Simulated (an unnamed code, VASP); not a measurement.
**Se: VASP beside the unnamed code**

```
Se
1.0
     1.76429    1.01862    8.52673
    -1.76429    1.01862    8.52673
     0.00000   -2.03723    8.52673
Se
3
Direct
  0.00000 0.00000 0.00000
  0.22222 0.22222 0.22222
  0.77778 0.77778 0.77778
```

Alike in both runs: task single point; functional PBEsol; k mesh 6 × 6 × 6; occupations gaussian, width 0.1 eV; no spin polarisation.

|  | VASP | unnamed code |
| --- | --- | --- |
| version | VASP 6.6.1 | unnamed code |
| potentials or method | VASP PAW PBE potentials, release 64 (Se) | scalar-relativistic, plane waves, PAW |
| plane-wave cutoff (eV) | 520 | 420 |
| valence electrons in the cell | 18 | 48 |

```csv
,VASP,unnamed code,unnamed code less VASP
gap on the k mesh at the Fermi level (eV),none,none,-
pressure (GPa),-12.8,-12.8,0.00
"traceless stress, the component that is largest in VASP (GPa)",-2.60,-2.60,+0.003
rms of the force components (eV/Å),0.015,0.015,0.0000
```

VASP's potentials were made for PBE, not for PBEsol. Atom by atom the forces differ by 0.000 eV/Å (rms over components). A gap of «none» marks a metal or a gap that the smearing closes. VASP's potentials hold 18 valence electrons a cell and the unnamed code's 48, so a difference there can come from the potentials and not from the codes.
